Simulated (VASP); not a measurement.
Runs of VASP 6.6.1 on DyO. Symmetry: Pm-3m, No. 221, cubic system. The conventional cell has a = 2.771 Å, b = 2.771 Å, c = 2.771 Å, α = 90.00°, β = 90.00°, γ = 90.00°. Within 3.2 Å of Dy (site symmetry m-3m) lie 8 O at 2.40 Å and 6 Dy at 2.77 Å. O (site symmetry m-3m) has 8 Dy at 2.40 Å and 6 O at 2.77 Å within 3.2 Å. 

| spin | fixed moment (μB) | gap on the mesh (eV) | pressure (GPa) | moment (μB) |
| --- | --- | --- | --- | --- |
| off | - | none | 23.7 | - |
| collinear, ferromagnetic start | 5.5 | - | (b) | 5.50 |
| collinear, zero start | 0.0 | - | (a) | 0.00 |
| collinear, ferromagnetic start | 4.5 | - | 29.7 | 4.50 |
| collinear, ferromagnetic start | 2.5 | - | 28.7 | 2.50 |
| collinear, ferromagnetic start | - | none | 29.7 | 4.51 |

Alike in all rows: task single point; level LDA+U; potentials or basis VASP PAW PBE potentials, release 64 (Dy, O); Dy f U = 1.0 eV; cell as given; k mesh 7 × 7 × 7; cutoff (eV) 600; smearing gaussian 0.05 eV.

Q: Estimate the missing entries.

A: (a) 27.7; (b) 33.1.

Caveats: the cell stands under pressure; the PAW data sets were made with another functional, which shifts forces and pressure a little; spin-orbit coupling is left out, which moves the levels of the heavy elements; the magnetic or orbital state may not be the lowest (at least some runs); the total moment is fixed, so each spin has its own Fermi level and the state may be an excited one (at least some runs); U without spin polarisation on a metal has little footing (at least some runs); the total moment is fixed, so each spin has its own Fermi level (at least some runs).

A k mesh can miss the band edges, and the runs leave out spin-orbit coupling on Dy.

A gap of «none» marks levels without a gap at the run's occupations.

Timing: 6 timed runs behind this (LDA+U single point; inputs of 2 atoms) took 16 to 34 s of wall time each (median 24 s), on one MPI rank of Intel Xeon (Emerald Rapids) or Intel Xeon 8481C. Launch command: `mpirun -np 1 vasp_std > vasp.out`. The hosts were shared, so the times are rough.
